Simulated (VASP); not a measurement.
Set up this calculation in VASP 6.6.1, as the native input.

| Item | Value |
| --- | --- |
| Task | single point |
| Functional | r2SCAN |
| Potentials or basis | VASP PAW PBE potentials, release 64 (Cr_pv, S, Te) |
| Cutoff | 520 eV |
| k mesh | 12 × 12 × 1 |
| Occupations | gaussian, width 0.01 eV |
| Spin | no spin polarisation |
| Dipole correction | yes |
| Further INCAR settings | ALGO = Normal; EDIFF = 1e-07; NBANDS = 19 |

System: CrTeS, a slab with vacuum.

```xyz
3
Lattice="3.2723 0.0000 0.0000 -1.6362 2.8339 0.0000 0.0000 0.0000 30.5502" Properties=species:S:1:pos:R:3 pbc="T T T"
Cr    0.0000    1.8893    9.1487
S     1.6362    0.9446   10.4965
Te    1.6362    0.9446    7.3548
```

One way to write it, as run:

POSCAR

```
CrTeS
1.0
    3.2723003767      0.0000000000      0.0000000000
   -1.6361501883      2.8338952550      0.0000000000
    0.0000000000      0.0000000000     30.5502276784
Cr S Te
1 1 1
Direct
    0.3333333333      0.6666666667      0.2994642377
    0.6666666667      0.3333333333      0.3435830407
    0.6666666667      0.3333333333      0.2407431891
```

INCAR.step1

```
PREC = Accurate ; ENCUT = 520
ISMEAR = 0 ; SIGMA = 0.01
LREAL = False ; LASPH = True
NELM = 80 ; LDIPOL = True
IDIPOL = 3 ; DIPOL = 0.5 0.5 0.295
NBANDS = 19 ; GGA = PE
ALGO = Normal ; EDIFF = 1E-4
LWAVE = True ; LCHARG = False
```

INCAR.step2

```
PREC = Accurate ; ENCUT = 520
EDIFF = 1E-7 ; ISMEAR = 0
SIGMA = 0.01 ; LREAL = False
LASPH = True ; NELM = 80
ALGO = Normal ; ISIF = 2
LWAVE = False ; LCHARG = False
LDIPOL = True ; IDIPOL = 3
DIPOL = 0.5 0.5 0.295 ; METAGGA = R2SCAN
LMIXTAU = True ; NBANDS = 19
ISTART = 1
```

KPOINTS

```
regular mesh
0
Gamma
  12 12 1
```

Potentials or basis: VASP PAW PBE potentials, release 64 (Cr_pv, S, Te).

Command:

```console
$ cat potpaw_PBE.64/Cr_pv/POTCAR potpaw_PBE.64/S/POTCAR potpaw_PBE.64/Te/POTCAR > POTCAR
$ cp INCAR.step1 INCAR
$ mpirun -np 1 vasp_std > vasp.out
$ cp INCAR.step2 INCAR
$ mpirun -np 1 vasp_std > vasp.out
```

Results of the run:

```yaml
Largest_force: 0.021 eV/Å
Band_gap_on_the_k_mesh: 0.24 eV (least direct gap 0.75 eV)
```

Caveat: the PAW data sets were made with another functional, which shifts forces and pressure a little; spin-orbit coupling is left out, which moves the levels of the heavy elements.

Run time: 5.6 min on 1 thread of Intel(R) Xeon(R) 6975P-C (Granite Rapids), on a shared host, peak memory 0.46 GiB.
